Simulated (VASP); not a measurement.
# NaB2 (Fmmm) in VASP: notebook

Runs on NaB2. Level: PBE. Tasks: relaxation of cell and atoms, single point.

All numbers are computed with VASP 6.6.1; they aren't measurements. Logs are shortened: lines on timing, memory, paths and dates and some standing lists are left out, and cuts for length are marked.

## (1) The cell of the first run

It takes space group Fmmm (No. 69, orthorhombic). The conventional cell has a = 3.237 Å, b = 4.578 Å, c = 13.734 Å, α = 90.00°, β = 90.00°, γ = 90.00°. Within 3.7 Å of Na (site symmetry mmm) lie 6 Na at 2.80 to 3.24 Å and 8 B at 2.80 to 3.24 Å. Within 3.7 Å of B (site symmetry mm2) lie 10 B at 2.80 to 3.24 Å and 4 Na at 2.80 to 3.24 Å.

## (2) Relaxation of cell and atoms, PBE

The input, INCAR:

```
SYSTEM = NaB2
PREC = Accurate
ENCUT = 600
EDIFF = 1E-6
ISMEAR = 0
SIGMA = 0.1
LREAL = .FALSE.
LASPH = .TRUE.
NELM = 60
ALGO = Normal
ISIF = 3
LWAVE = .FALSE.
LCHARG = .FALSE.
GGA = PE
IBRION = 2
NSW = 90
EDIFFG = -0.04
```

The input, KPOINTS:

```
Automatic mesh
0
G
  6 6 6
  0 0 0
```

The input, POSCAR:

```
NaB2
1.0
    0.0000000000      2.2889425900      6.8668277700
    1.6185268300      0.0000000000      6.8668277700
    1.6185268300      2.2889425900      0.0000000000
Na B
1 2
Direct
    0.0000000000      0.0000000000      0.0000000000
    0.6666666700      0.6666666700      0.3333333300
    0.3333333300      0.3333333300      0.6666666700
```

Potentials or basis: VASP PAW PBE potentials, release 64 (Na_pv, B).

Launch:

```bash
$ cat potpaw_PBE.64/Na_pv/POTCAR potpaw_PBE.64/B/POTCAR > POTCAR
$ mpirun -np 1 vasp_std > vasp.out
```

OUTCAR:

```text
SYSTEM = NaB2
   PREC = Accurate
   ENCUT = 600
   EDIFF = 1E-6
   ISMEAR = 0
   LREAL = .FALSE.
   LASPH = .TRUE.
   NELM = 60
   ISIF = 3
   GGA = PE
   IBRION = 2
   NSW = 90
   EDIFFG = -0.04

 ion  position               nearest neighbor table
   1  0.000  0.000  0.000-
   2  0.667  0.667  0.333-
   3  0.333  0.333  0.667-

  LATTYP: Found a face centered orthorhombic cell.
 ALAT       =     3.2370536600
 B/A-ratio  =     1.4142135599
 C/A-ratio  =     4.2426406796

  Lattice vectors:

 A1 = (   0.0000000000,   2.2889425900,   6.8668277700)
 A2 = (   1.6185268300,   0.0000000000,   6.8668277700)
 A3 = (   1.6185268300,   2.2889425900,   0.0000000000)

Analysis of symmetry for initial positions (statically):
=====================================================================
 Subroutine PRICEL returns:
 Original cell was already a primitive cell.

 Routine SETGRP: Setting up the symmetry group for a
 face centered orthorhombic supercell.

 Subroutine GETGRP returns: Found  8 space group operations
 (whereof  8 operations were pure point group operations)
 out of a pool of  8 trial point group operations.

The static configuration has the point symmetry D_2h.

Analysis of symmetry for dynamics (positions and initial velocities):
=====================================================================
 Subroutine PRICEL returns:
 Original cell was already a primitive cell.

 Routine SETGRP: Setting up the symmetry group for a
 face centered orthorhombic supercell.

 Subroutine GETGRP returns: Found  8 space group operations
 (whereof  8 operations were pure point group operations)
 out of a pool of  8 trial point group operations.

The dynamic configuration has the point symmetry D_2h.

 Subroutine INISYM returns: Found  8 space group operations
 (whereof  8 operations are pure point group operations),
 and found     1 'primitive' translations

----------------------------------------------------------------------------------------

                                     Primitive cell

  volume of cell :      50.8793

  direct lattice vectors                    reciprocal lattice vectors
     0.000000000  2.288942590  6.866827770    -0.308922899  0.218441477  0.072813826
     1.618526830  0.000000000  6.866827770     0.308922899 -0.218441477  0.072813826
     1.618526830  2.288942590  0.000000000     0.308922899  0.218441477 -0.072813826

  length of vectors
     7.238272018  7.054994878  2.803370700     0.385294549  0.385294549  0.385294549

  position of ions in fractional coordinates (direct lattice)
     0.000000000  0.000000000  0.000000000
     0.666666670  0.666666670  0.333333330
     0.333333330  0.333333330  0.666666670

  ion indices of the primitive-cell ions
   primitive index   ion index
                 1           1
                 2           2
                 3           3

----------------------------------------------------------------------------------------

 KPOINTS: Automatic mesh

Automatic generation of k-mesh.
 Grid dimensions read from file:
 generate k-points for:    6    6    6

 Generating k-lattice:

  Cartesian coordinates                     Fractional coordinates (reciprocal lattice)
    -0.051487150  0.036406913  0.012135638     0.166666667 -0.000000000 -0.000000000
     0.051487150 -0.036406913  0.012135638     0.000000000  0.166666667  0.000000000
     0.051487150  0.036406913 -0.012135638     0.000000000  0.000000000  0.166666667

  Length of vectors
     0.064215758  0.064215758  0.064215758

  Shift w.r.t. Gamma in fractional coordinates (k-lattice)
     0.000000000  0.000000000  0.000000000

 Subroutine IBZKPT returns following result:
 ===========================================

 Found     46 irreducible k-points:

 Following reciprocal coordinates:
            Coordinates               Weight
  0.000000  0.000000  0.000000      1.000000
  0.166667  0.000000  0.000000      8.000000
  0.333333  0.000000  0.000000      8.000000
  0.500000  0.000000  0.000000      4.000000
  0.166667  0.166667  0.000000      2.000000
  0.333333  0.166667  0.000000      8.000000
[... 16 lines left out ...]
 -0.166667  0.166667  0.166667      8.000000
  0.500000  0.333333  0.166667      4.000000
 [... further k-points ...]
   k-points           NKPTS =     46   k-points in BZ     NKDIM =     46   number of bands    NBANDS=     10
   number of dos      NEDOS =    301   number of ions     NIONS =      3
   total plane-waves  NPLWV =  80640
   dimension x,y,z NGX =    60 NGY =   56 NGZ =   24
   dimension x,y,z NGXF=   120 NGYF=  112 NGZF=   48
   ions per type =               1   2
   NGX,Y,Z   is equivalent  to a cutoff of  13.78, 13.20, 14.23 a.u.
   NGXF,Y,Z  is equivalent  to a cutoff of  27.56, 26.39, 28.47 a.u.
 SYSTEM =  NaB2
   PREC   = accura    normal or accurate (medium, high low for compatibility)
   ISTART =      0    job   : 0-new  1-cont  2-samecut
   ICHARG =      2    charge: 1-file 2-atom 10-const
   ISPIN  =      1    spin polarized calculation?
   LNONCOLLINEAR =      F non collinear calculations
   LSORBIT =      F    spin-orbit coupling
   LASPH  =      T    aspherical Exc in radial PAW
   ENCUT  =  600.0 eV  44.10 Ry    6.64 a.u.  14.46 14.09  5.60*2*pi/ulx,y,z
   NELM   =     60;   NELMIN=  2; NELMDL= -5     # of ELM steps
   EDIFF  = 0.1E-05   stopping-criterion for ELM
   LREAL  =      F    real-space projection
   EDIFFG = -.4E-01   stopping-criterion for IOM
   NSW    =     90    number of steps for IOM
   IBRION =      2    ionic relax: 0-MD 1-quasi-New 2-CG
   NFREE  =      1    steps in history (QN), initial steepest desc. (CG)
   ISIF   =      3    stress and relaxation
   ISYM   =      2    0-nonsym 1-usesym 2-fastsym
   POTIM  = 0.5000    time-step for ionic-motion
   TEBEG  =    0.0;   TEEND  =   0.0 temperature during run
   PSTRESS=    0.0 pullay stress
   NELECT =      13.0000    total number of electrons
   NUPDOWN=      -1.0000    fix difference up-down
   EMIN   =  10.00;   EMAX   =-10.00  energy-range for DOS
   EFERMI =   0.00;   METHOD = LEGACY
   ISMEAR =     0;   SIGMA  =   0.10  broadening in eV -4-tet -1-fermi 0-gaus
   EFERMI_NEDOS =   21; number of points for ismear=-14 and -15
   IALGO  =     38    algorithm
   IMIX   =      4    mixing-type and parameters
     AMIX     =   0.40;   BMIX     =  1.00
     AMIX_MAG =   1.60;   BMIX_MAG =  1.00
  volume/ion in A,a.u.               =      16.96       114.45
  Fermi-wavevector in a.u.,A,eV,Ry     =   1.038825  1.963094 14.682821  1.079157
  Thomas-Fermi vector in A             =   2.173327
   LORBIT       =      0    0 simple, 1 ext, 2 COOP (PROOUT), +10 PAW based schemes
   GGA     = PE    functional components
   LHFCALC =     F    Hartree Fock is set to
   AEXX    =    0.0000 exact exchange contribution
   IVDW    =     0    specifies the selected vdW correction
   LEPSILON=     F    determine dielectric tensor
   LRPA    =     F    only Hartree local field effects (RPA)
 conjugate gradient relaxation of ions
 non-spin polarized calculation
 Gauss-broadening in eV      SIGMA  =   0.10
  energy-cutoff  :      600.00
  volume of cell :       50.88
 maximum number of plane-waves:      1725
 NGX is ok and might be reduce to    60

--------------------------------------- Ionic step        1  -------------------------------------------

 number of electron      13.0000000 magnetization

 Free energy of the ion-electron system (eV)
  ---------------------------------------------------
  ext. energy  EPLUGINS =         0.00000000
  ---------------------------------------------------
  free energy    TOTEN  =        -7.83072672 eV

  energy without entropy =       -7.82511616  energy(sigma->0) =       -7.82792144

------------------------ aborting loop because EDIFF is reached ----------------------------------------

  FORCE on cell =-STRESS in cart. coord.  units (eV):
  Direction    XX          YY          ZZ          XY          YZ          ZX
  --------------------------------------------------------------------------------------
  -------------------------------------------------------------------------------------
  Total       -2.3748429     -3.6185038     -6.2232243     -0.0000000      0.0000000      0.0000000
  in kB      -74.7832820   -113.9458880   -195.9679662     -0.0000000      0.0000000      0.0000000
  external PRESSURE =    -128.2323787 kB  Pullay stress =       0.0000000 kB
[... 725 lines left out ...]
 k-point    24 :       0.5000    0.3333    0.1667
  band No.  band energies     occupation
      1     -22.0682      2.00000
      2     -22.0088      2.00000
      3     -21.9470      2.00000
      4      -7.4975      2.00000
      5      -1.3746      2.00000
      6       0.1173      2.00000
      7       4.5416      0.00000
      8       4.8660      0.00000
      9       9.8100      0.00000
     10      10.3693      0.00000

 [... further k-points ...]

[... ionic steps 4 to 35 ...]

--------------------------------------- Ionic step       36  -------------------------------------------

 number of electron      12.9999999 magnetization

------------------------ aborting loop because EDIFF is reached ----------------------------------------

  FORCE on cell =-STRESS in cart. coord.  units (eV):
  Direction    XX          YY          ZZ          XY          YZ          ZX
  --------------------------------------------------------------------------------------
  -------------------------------------------------------------------------------------
  Total        0.3648220      0.0165200      0.2232356      0.0000000      0.0000000      0.0000000
  in kB       13.8038240      0.6250680      8.4465974      0.0000000      0.0000000      0.0000000
  external PRESSURE =       7.6251631 kB  Pullay stress =       0.0000000 kB
[... 59 lines left out ...]
  energy  without entropy=      -13.1250642608  energy(sigma->0) =      -13.12654893

--------------------------------------- Ionic step       38  -------------------------------------------

 number of electron      12.9999998 magnetization

 Free energy of the ion-electron system (eV)
  ---------------------------------------------------
  ext. energy  EPLUGINS =         0.00000000
  ---------------------------------------------------
  free energy    TOTEN  =       -13.12836870 eV

  energy without entropy =      -13.12540174  energy(sigma->0) =      -13.12688522

 E-fermi :   2.3464     XC(G=0):  -8.9580

 val. band max:        2.2948076593   @ k =  -0.3333   0.1667   0.0000
 cond. band min:       2.3621538938   @ k =  -0.3333  -0.0000   0.3333
 fundamental gap:      0.0673462344
 Fermi energy:         2.3464064256

 k-point     1 :       0.0000    0.0000    0.0000
  band No.  band energies     occupation
      1     -22.1098      2.00000
      2     -22.0770      2.00000
      3     -22.0341      2.00000
      4      -8.0261      2.00000
      5      -0.8603      2.00000
      6      -0.3275      2.00000
      7       2.5525      0.00356
      8       4.9692      0.00000
      9       9.9333      0.00000
     10      10.9738      0.00000
[... 329 lines left out ...]
  FREE ENERGIE OF THE ION-ELECTRON SYSTEM (eV)
  ---------------------------------------------------
  free  energy   TOTEN  =       -13.1283686962 eV

  energy  without entropy=      -13.1254017373  energy(sigma->0) =      -13.12688522

 reached required accuracy - stopping structural energy minimisation
```

Wall time 15 min (1 thread of Intel Xeon Platinum 8275CL at 3.00GHz (Skylake/Cascade Lake), shared host); peak memory 0.3 GiB.

What came out:

* Free energy: -13.1284 eV
* Relaxed volume: 14.23 Å³/atom
* Relaxed cell: a = 5.586 Å, b = 5.101 Å, c = 3.196 Å, α = 81.12°, β = 64.45°, γ = 34.43°
* Space group after relaxing (to 0.1 Å): Fmmm (No. 69)
* Pressure after relaxing: 0.0 GPa
* Largest force after relaxing: 0.017 eV/Å
* Band gap on the k mesh: zero (an odd number of electrons rules out a gap without spin polarisation)

Forces in eV/Å, atoms in the order of the input:
```
Na   0.000  0.000  0.000
B    0.000  0.000 -0.017
B    0.000  0.000  0.017
```

Stress tensor (GPa, compression positive):
```
-0.36  0.00  0.00
 0.00 -0.03  0.00
 0.00  0.00  0.45
```

Final structure:
```yaml
crystal:
  lattice:
    - [0.00000, 2.77495, 4.84798]
    - [1.58640, 0.00000, 4.84798]
    - [1.58640, 2.77495, 0.00000]
  atoms:
    - { symbol: Na, position: [0.00000, 0.00000, 0.00000] }
    - { symbol: B, position: [0.74288, 0.74288, 0.25712] }
    - { symbol: B, position: [0.25712, 0.25712, 0.74288] }
```

Levels at points of the mesh, in eV from the Fermi level:
| k point | band 2 | band 3 | band 4 | band 5 | band 6 | band 7 | band 8 | band 9 | band 10 |
| --- | --- | --- | --- | --- | --- | --- | --- | --- | --- |
| (0.00, 0.00, 0.00) | -24.42 | -24.38 | -10.37 | -3.21 | -2.67 | 0.21 | 2.62 | 7.59 | 8.63 |
| (0.50, 0.00, 0.00) | -24.48 | -24.36 | -7.00 | -6.95 | 0.18 | 0.51 | 2.06 | 2.18 | 5.93 |
| (0.50, 0.50, 0.00) | -24.42 | -24.38 | -10.15 | -4.62 | -2.67 | 2.63 | 3.42 | 6.98 | 7.53 |
| (0.50, 0.00, 0.50) | -24.45 | -24.36 | -7.84 | -4.35 | -3.43 | -1.26 | 4.42 | 4.81 | 5.50 |
| (0.00, 0.50, 0.50) | -24.45 | -24.36 | -7.68 | -4.24 | -3.42 | -2.00 | 2.23 | 5.03 | 8.29 |

Caveat: the k points lie up to 0.40 Å⁻¹ apart in the final cell, too coarse for converged energies and pressures of a metal; the volume moved by over 15 % at a fixed basis, so the end points are rough; an odd number of electrons without spin polarisation forces a metal; a magnetic or distorted state may lie lower.

## (3) Single point, PBE

This run uses another cell than the first one, of 15.06 Å³/atom.

The input, INCAR:

```
PREC     = Accurate       # precision mode
ENCUT    = 520            # plane-wave cutoff, eV
EDIFF    = 1E-6           # SCF threshold, eV
ISMEAR   = 0              # smearing method
SIGMA    = 0.1            # smearing width, eV
LREAL    = False          # projectors in reciprocal space
LASPH    = True           # aspherical terms in the spheres
NELM     = 100            # most SCF steps
ALGO     = Normal         # electronic algorithm
ISIF     = 2              # what is computed and relaxed
LWAVE    = False          # write WAVECAR
LCHARG   = True           # write CHGCAR
GGA      = PE             # functional
LELF     = True           # ELF
LVHAR    = True         
NBANDS   = 14             # bands
```

The input, KPOINTS:

```
regular mesh
0
Gamma
  18 18 18
```

The input, POSCAR:

```
NaB2
1.0
    0.0000000000      2.9246159501      4.8941925500
    1.5780865481      0.0000000000      4.8941925500
    1.5780865481      2.9246159501      0.0000000000
Na B
1 2
Direct
    0.0000000000      0.0000000000      0.0000000000
    0.7428752800      0.7428752800      0.2571247200
    0.2571247200      0.2571247200      0.7428752800
```

Potentials or basis: VASP PAW PBE potentials, release 64 (Na_pv, B).

Launch:

```bash
$ cat potpaw_PBE.64/Na_pv/POTCAR potpaw_PBE.64/B/POTCAR > POTCAR
$ mpirun -np 1 vasp_std > vasp.out
```

OUTCAR:

```text
PREC = Accurate
   ENCUT = 520
   EDIFF = 1E-6
   ISMEAR = 0
   LREAL = False
   LASPH = True
   NELM = 100
   ISIF = 2
   GGA = PE

 ion  position               nearest neighbor table
   1  0.000  0.000  0.000-
   2  0.743  0.743  0.257-   3 1.58   3 1.58
   3  0.257  0.257  0.743-   2 1.58   2 1.58

  LATTYP: Found a face centered orthorhombic cell.
 ALAT       =     3.1561730962
 B/A-ratio  =     1.8532671441
 C/A-ratio  =     3.1013460928

  Lattice vectors:
[... 599 lines left out ...]

  FORCE on cell =-STRESS in cart. coord.  units (eV):
  Direction    XX          YY          ZZ          XY          YZ          ZX
  --------------------------------------------------------------------------------------
  -------------------------------------------------------------------------------------
  Total       -0.0058127     -0.0034652      0.0194390     -0.0000000      0.0000000      0.0000000
  in kB       -0.2061474     -0.1228940      0.6894046     -0.0000000      0.0000000      0.0000000
  external PRESSURE =       0.1201211 kB  Pullay stress =       0.0000000 kB

 VOLUME and BASIS-vectors are now :
 -----------------------------------------------------------------------------
  energy-cutoff  :      520.00
  volume of cell :       45.18
      direct lattice vectors                 reciprocal lattice vectors
     0.000000000  2.924615950  4.894192550    -0.316839403  0.170962618  0.102161898
     1.578086548  0.000000000  4.894192550     0.316839403 -0.170962618  0.102161898
     1.578086548  2.924615950  0.000000000     0.316839403  0.170962618 -0.102161898

 POSITION                                       TOTAL-FORCE (eV/Angst)
 -----------------------------------------------------------------------------------
      0.00000      0.00000      0.00000        -0.000000      0.000000      0.000000
      1.57809      2.92462      7.27155         0.000000     -0.000000     -0.002309
      1.57809      2.92462      2.51684         0.000000     -0.000000      0.002309
 -----------------------------------------------------------------------------------
    total drift:                                0.000000     -0.000000     -0.000000

  FREE ENERGIE OF THE ION-ELECTRON SYSTEM (eV)
  ---------------------------------------------------
  free  energy   TOTEN  =       -13.1114432209 eV

  energy  without entropy=      -13.1088943111  energy(sigma->0) =      -13.11016877
```

It took 12 min on 1 thread of Intel Xeon Platinum 8275CL at 3.00GHz (Skylake/Cascade Lake), shared host; peak memory 0.58 GiB.

Results:

```
Free energy            : -13.1114 eV
Pressure               : 0.0 GPa
Band gap on the k mesh : zero (an odd number of electrons rules out a gap without spin polarisation)
```

Forces in eV/Å, atoms in the order of the input:
```
Na   0.000  0.000  0.000
B    0.000  0.000 -0.002
B    0.000  0.000  0.002
```

Stress tensor (GPa, compression positive):
```
-0.02  0.00  0.00
 0.00 -0.01  0.00
 0.00  0.00  0.07
```

Caveat: an odd number of electrons without spin polarisation forces a metal; a magnetic or distorted state may lie lower.

The gap in the log of VASP goes by the Fermi energy; the results here count the filled bands.